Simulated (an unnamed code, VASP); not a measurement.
**One calculation of Sc3As, two programs**

The input INCAR:

```
  ALGO = Normal
  EDIFF = 1E-6
  EDIFFG = -0.04
  ENCUT = 600
  GGA = PE
  IBRION = 2
  ISIF = 3
  ISMEAR = 0
  LASPH = T
  LCHARG = F
  LREAL = F
  LWAVE = F
  NELM = 100
  NSW = 90
  PREC = Accurate
  SIGMA = 0.1
```

Contents of KPOINTS:

```
k-points
0
Gamma
  4 4 4
```

Contents of POSCAR:

```
Sc3As
1.0
   -2.7215713800      2.7215713800      2.7215713800
    2.7215713800     -2.7215713800      2.7215713800
    2.7215713800      2.7215713800     -2.7215713800
Sc As
3 1
Direct
    0.0000000000      0.5000000000      0.5000000000
    0.5000000000      0.0000000000      0.5000000000
    0.5000000000      0.5000000000      0.0000000000
    0.0000000000      0.0000000000      0.0000000000
```

Input for the unnamed code:

```yaml
crystal:
  lattice:
    - [-2.72157138, 2.72157138, 2.72157138]
    - [2.72157138, -2.72157138, 2.72157138]
    - [2.72157138, 2.72157138, -2.72157138]
  atoms:
    - { symbol: Sc, position: [0.0, 0.5, 0.5] }
    - { symbol: Sc, position: [0.5, 0.0, 0.5] }
    - { symbol: Sc, position: [0.5, 0.5, 0.0] }
    - { symbol: As, position: [0.0, 0.0, 0.0] }
basis:
  ecutwfc: 420
kpoints:
  mp_grid: { grid: [4, 4, 4] }
hamiltonian:
  xc: pbe
scf:
  occupations: { method: gaussian, width: 0.1 }
  lower_state_search: "off"
output:
  forces: true
  stress: true
  eigenvalues: true
relax:
  adjacent_minimum: "off"
  f_tol: 0.04
  max_steps: 70
  cell: { stress_tol: 0.4 }
```

Change from the starting cell: species swapped into the Sb3Au type (Im-3m, No. 229).

Alike in both runs: task relaxation of cell and atoms; functional PBE; k mesh 4 × 4 × 4; occupations gaussian, width 0.1 eV; no spin polarisation.

|  | VASP | unnamed code |
| --- | --- | --- |
| version | VASP 6.6.1 | unnamed code |
| potentials or method | VASP PAW PBE potentials, release 64 (Sc_sv, As) | scalar-relativistic, plane waves, PAW |
| plane-wave cutoff (eV) | 600 | 420 |
| valence electrons in the cell | 38 | 48 |

|  | VASP | unnamed code | unnamed code less VASP |
| --- | --- | --- | --- |
| gap on the k mesh at the Fermi level, each at its own relaxed structure (eV) | none | none | - |
| relaxed volume (Å³/atom) | 23.69 | 23.57 | -0.119 |
| relaxed length of the cell vector where the two differ most in proportion (Å) | 4.974 | 4.966 | -0.0083 |

A gap of «none» marks a metal or a gap that the smearing closes. VASP's potentials hold 38 valence electrons a cell and the unnamed code's 48, so a difference there can come from the potentials and not from the codes.

The k mesh is coarse, so the values compare programs but aren't converged. Noted on VASP's run: the volume moved by over 15 %.

Time and hardware:

- unnamed code: 3.9 s of wall time on 1 thread of an Intel Xeon 6975P-C (Granite Rapids), started by `dft run input.yaml --threads 1 --pin off --max-ram 2560MiB --backend cpu --events-out ev --progress --plain --runs-dir out`.

Each time is that of a single run on a host shared with other jobs, which can slow it. The unnamed code's time covers its whole relaxation, of 4 steps. The unnamed code was a development build. These times show the scale of the cost.
